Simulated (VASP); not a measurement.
A run of VASP 6.6.1:

INCAR

```
PREC = Accurate
ENCUT = 600
EDIFF = 1E-6
ISMEAR = -1
SIGMA = 0.05
LREAL = F
LASPH = T
NELM = 120
ALGO = Normal
ISIF = 2
LWAVE = F
LCHARG = F
GGA = PS
NBANDS = 19
GGA_COMPAT = F
```

KPOINTS

```
regular mesh
0
Gamma
  8 8 8
```

File POSCAR:

```
CaF2
1.0
    0.0000000000      2.7490866198      2.7490866198
    2.7490866198      0.0000000000      2.7490866198
    2.7490866198      2.7490866198      0.0000000000
Ca F
1 2
Direct
    0.0000000000      0.0000000000      0.0000000000
    0.7500000000      0.7500000000      0.7500000000
    0.2500000000      0.2500000000      0.2500000000
```

Potentials or basis: VASP PAW PBE potentials, release 64 (Ca_sv, F).

Launch:

```bash
$ cat potpaw_PBE.64/Ca_sv/POTCAR potpaw_PBE.64/F/POTCAR > POTCAR
$ mpirun -np 1 vasp_std > vasp.out
```

Hardware: 1 thread of Intel Xeon 8259CL, with other jobs on the host.

Question: How long does it take, and how much memory?

Answer: Run time: 39 s on 1 thread of Intel Xeon 8259CL, on a shared host, peak memory 0.18 GiB. Counts: scf iterations 13, k points 29.
